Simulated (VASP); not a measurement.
# Ag (Fm-3m) in VASP: single point with LDA

Aim: the single point of Ag with LDA.

Everything below comes from runs of VASP 6.6.1. Logs are shortened: lines on timing, memory, paths and dates and some standing lists are left out, and cuts for length are marked.

**1. The cell of the first run**

It takes space group Fm-3m (No. 225, cubic). The conventional cell has a = 4.086 Å, b = 4.086 Å, c = 4.086 Å, α = 90.00°, β = 90.00°, γ = 90.00°. Within 3.8 Å of Ag (site symmetry m-3m) lie 12 Ag at 2.89 Å.

**2. Single point, LDA**

Contents of INCAR:

```
PREC = Accurate
ENCUT = 500
EDIFF = 1E-6
ISMEAR = -1
SIGMA = 0.03
LREAL = False
LASPH = True
NELM = 120
ALGO = Normal
ISIF = 2
LWAVE = False
LCHARG = False
GGA = CA
NBANDS = 12
GGA_COMPAT = False
```

Contents of KPOINTS:

```
regular mesh
0
Gamma
  15 15 15
```

Contents of POSCAR:

```
Ag
1.0
    0.0000000000      2.0431000000      2.0431000000
    2.0431000000      0.0000000000      2.0431000000
    2.0431000000      2.0431000000      0.0000000000
Ag
1
Direct
    0.0000000000      0.0000000000      0.0000000000
```

Potentials or basis: VASP PAW LDA potentials, release 64 (Ag).

Launch:

```sh
$ cat potpaw_LDA.64/Ag/POTCAR > POTCAR
$ mpirun -np 1 vasp_std > vasp.out
```

OUTCAR:

```text
PREC = Accurate
   ENCUT = 500
   EDIFF = 1E-6
   ISMEAR = -1
   LREAL = False
   LASPH = True
   NELM = 120
   ISIF = 2
   GGA = CA

 ion  position               nearest neighbor table
   1  0.000  0.000  0.000-

  LATTYP: Found a face centered cubic cell.
 ALAT       =     4.0862000000

  Lattice vectors:

 A1 = (   0.0000000000,   2.0431000000,   2.0431000000)
 A2 = (   2.0431000000,   0.0000000000,   2.0431000000)
 A3 = (   2.0431000000,   2.0431000000,   0.0000000000)

Analysis of symmetry for initial positions (statically):
=====================================================================
 Subroutine PRICEL returns:
 Original cell was already a primitive cell.

 Routine SETGRP: Setting up the symmetry group for a
 face centered cubic supercell.

 Subroutine GETGRP returns: Found 48 space group operations
 (whereof 48 operations were pure point group operations)
 out of a pool of 48 trial point group operations.

The static configuration has the point symmetry O_h .

Analysis of symmetry for dynamics (positions and initial velocities):
=====================================================================
 Subroutine PRICEL returns:
 Original cell was already a primitive cell.

 Routine SETGRP: Setting up the symmetry group for a
 face centered cubic supercell.

 Subroutine GETGRP returns: Found 48 space group operations
 (whereof 48 operations were pure point group operations)
 out of a pool of 48 trial point group operations.

The dynamic configuration has the point symmetry O_h .

 Subroutine INISYM returns: Found 48 space group operations
 (whereof 48 operations are pure point group operations),
 and found     1 'primitive' translations

----------------------------------------------------------------------------------------

                                     Primitive cell

  volume of cell :      17.0569

  direct lattice vectors                    reciprocal lattice vectors
     0.000000000  2.043100000  2.043100000    -0.244726151  0.244726151  0.244726151
     2.043100000  0.000000000  2.043100000     0.244726151 -0.244726151  0.244726151
     2.043100000  2.043100000  0.000000000     0.244726151  0.244726151 -0.244726151

  length of vectors
     2.889379729  2.889379729  2.889379729     0.423878128  0.423878128  0.423878128

  position of ions in fractional coordinates (direct lattice)
     0.000000000  0.000000000  0.000000000
[... 75 lines left out ...]
   NELM   =    120;   NELMIN=  2; NELMDL= -5     # of ELM steps
   EDIFF  = 0.1E-05   stopping-criterion for ELM
   LREAL  =      F    real-space projection
[... 7 lines left out ...]
   TEBEG  =    0.0;   TEEND  =   0.0 temperature during run
   PSTRESS=    0.0 pullay stress
   NELECT =      11.0000    total number of electrons
   NUPDOWN=      -1.0000    fix difference up-down
   EMIN   =  10.00;   EMAX   =-10.00  energy-range for DOS
   EFERMI =   0.00;   METHOD = LEGACY
   ISMEAR =    -1;   SIGMA  =   0.03  broadening in eV -4-tet -1-fermi 0-gaus
   EFERMI_NEDOS =   21; number of points for ismear=-14 and -15
   IALGO  =     38    algorithm
   IMIX   =      4    mixing-type and parameters
     AMIX     =   0.40;   BMIX     =  1.00
     AMIX_MAG =   1.60;   BMIX_MAG =  1.00
  volume/ion in A,a.u.               =      17.06       115.11
  Fermi-wavevector in a.u.,A,eV,Ry     =   1.414402  2.672832 27.218893  2.000532
  Thomas-Fermi vector in A             =   2.535948
   LORBIT       =      0    0 simple, 1 ext, 2 COOP (PROOUT), +10 PAW based schemes
   GGA     = CA    functional components
   LHFCALC =     F    Hartree Fock is set to
   AEXX    =    0.0000 exact exchange contribution
   IVDW    =     0    specifies the selected vdW correction
   LEPSILON=     F    determine dielectric tensor
   LRPA    =     F    only Hartree local field effects (RPA)
 non-spin polarized calculation
  energy-cutoff  :      500.00
  volume of cell :       17.06
 maximum number of plane-waves:       445
 NGX is ok and might be reduce to    24

 number of electron      10.9999999 magnetization

 Free energy of the ion-electron system (eV)
  ---------------------------------------------------
  ext. energy  EPLUGINS =         0.00000000
  ---------------------------------------------------
  free energy    TOTEN  =        -3.75487202 eV

  energy without entropy =       -3.75340221  energy(sigma->0) =       -3.75413711

 E-fermi :   8.2850     XC(G=0): -12.5818

 val. band max:        8.2752157986   @ k =  -0.3333   0.2000   0.0000
 cond. band min:       8.3071962255   @ k =  -0.4000   0.1333   0.0000
 fundamental gap:      0.0319804269
 Fermi energy:         8.2849842581

 k-point     1 :       0.0000    0.0000    0.0000
  band No.  band energies     occupation
      1       0.3162      2.00000
      2       3.3652      2.00000
      3       3.3652      2.00000
      4       3.3652      2.00000
      5       4.4185      2.00000
      6       4.4185      2.00000
      7      24.1625      0.00000
      8      27.6608      0.00000
      9      27.6608      0.00000
     10      27.6608      0.00000
     11      32.6804      0.00000
     12      33.6531      0.00000
[... 331 lines left out ...]
 k-point    24 :       0.2000    0.1333    0.0000
  band No.  band energies     occupation
      1       1.4555      2.00000
      2       2.9677      2.00000
      3       3.7285      2.00000
      4       3.7621      2.00000
      5       4.1640      2.00000
      6       4.6109      2.00000
      7      23.2121      0.00000
      8      24.8336      0.00000
      9      25.1406      0.00000
     10      26.6926      0.00000
     11      30.1493      0.00000
     12      33.3649      0.00000

 [... further k-points ...]

------------------------ aborting loop because EDIFF is reached ----------------------------------------

  FORCE on cell =-STRESS in cart. coord.  units (eV):
  Direction    XX          YY          ZZ          XY          YZ          ZX
  --------------------------------------------------------------------------------------
  -------------------------------------------------------------------------------------
  Total       -0.7725352     -0.7725352     -0.7725352     -0.0000000      0.0000000      0.0000000
  in kB      -72.5654697    -72.5654697    -72.5654697     -0.0000000      0.0000000      0.0000000
  external PRESSURE =     -72.5654697 kB  Pullay stress =       0.0000000 kB

 VOLUME and BASIS-vectors are now :
 -----------------------------------------------------------------------------
  energy-cutoff  :      500.00
  volume of cell :       17.06
      direct lattice vectors                 reciprocal lattice vectors
     0.000000000  2.043100000  2.043100000    -0.244726151  0.244726151  0.244726151
     2.043100000  0.000000000  2.043100000     0.244726151 -0.244726151  0.244726151
     2.043100000  2.043100000  0.000000000     0.244726151  0.244726151 -0.244726151

 POSITION                                       TOTAL-FORCE (eV/Angst)
 -----------------------------------------------------------------------------------
      0.00000      0.00000      0.00000        -0.000000      0.000000      0.000000
 -----------------------------------------------------------------------------------
    total drift:                               -0.000000      0.000000      0.000000

  FREE ENERGIE OF THE ION-ELECTRON SYSTEM (eV)
  ---------------------------------------------------
  free  energy   TOTEN  =        -3.7548720155 eV

  energy  without entropy=       -3.7534022073  energy(sigma->0) =       -3.75413711
```

stdout:

```text
POSCAR found type information on POSCAR Ag
 POSCAR found :  1 types and       1 ions
 scaLAPACK will be used
 LDA part: xc-table for (Slater(with rela. corr.)+CA(PZ))
 , standard interpolation
 POSCAR, INCAR and KPOINTS ok, starting setup
 FFT: planning ... GRIDC
 FFT: planning ... GRID_SOFT
 FFT: planning ... GRID
 WAVECAR not read
 entering main loop
```

Wall time 13 s (1 thread of Intel Xeon 8481C, shared host); peak memory 0.14 GiB.

Results:

```yaml
Free_energy: -3.7549 eV
Pressure: -7.3 GPa
Band_gap_on_the_k_mesh: zero (an odd number of electrons rules out a gap without spin polarisation)
```

Caveat: the cell stands under tension.

The gap in the log of VASP goes by the Fermi energy; the results here count the filled bands.